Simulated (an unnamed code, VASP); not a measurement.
**WC in VASP and in the unnamed code**

```
W C
1.0
     0.00000    2.11837    2.22700
     2.11837    0.00000    2.22700
     2.11837    2.11837    0.00000
W C
1 1
Direct
  0.00000 0.00000 0.00000
  0.50000 0.50000 0.50000
```

Change from the starting cell: strain -0.025 along x and y, +0.025 along z, atoms carried along.

Alike in both runs: task single point; functional PBEsol; k mesh 24 × 24 × 24; occupations gaussian, width 0.15 eV; no spin polarisation.

```csv
,VASP,unnamed code
version,VASP 6.6.1,unnamed code
potentials or method,"VASP PAW PBE potentials, release 64 (W_sv, C)","scalar-relativistic, plane waves, PAW"
plane-wave cutoff (eV),520,420
valence electrons in the cell,18,18
```

```tsv
	VASP	unnamed code	unnamed code less VASP
gap on the k mesh at the Fermi level (eV)	none	none	-
pressure (GPa)	14.2	12.9	-1.28
traceless stress, the component that is largest in VASP (GPa)	-21.65	-21.49	+0.156
```

VASP's potentials were made for PBE, not for PBEsol. A gap of «none» marks a metal or a gap that the smearing closes. With one functional, cell and mesh, what is left measures potentials, basis and numerics.

Neither program's run includes spin-orbit coupling.

Run times:

- unnamed code: 8.6 s of wall time on 2 threads of an Arm Neoverse V2, started by `dft run input.yaml --threads 2 --pin off --max-ram 5120MiB --backend cpu --events-out ev --progress --plain --runs-dir out`.

Each run was timed once on a shared host, so it is rough. A time includes anything else that the run computed. The unnamed code was a development build. These times show the scale of the cost.
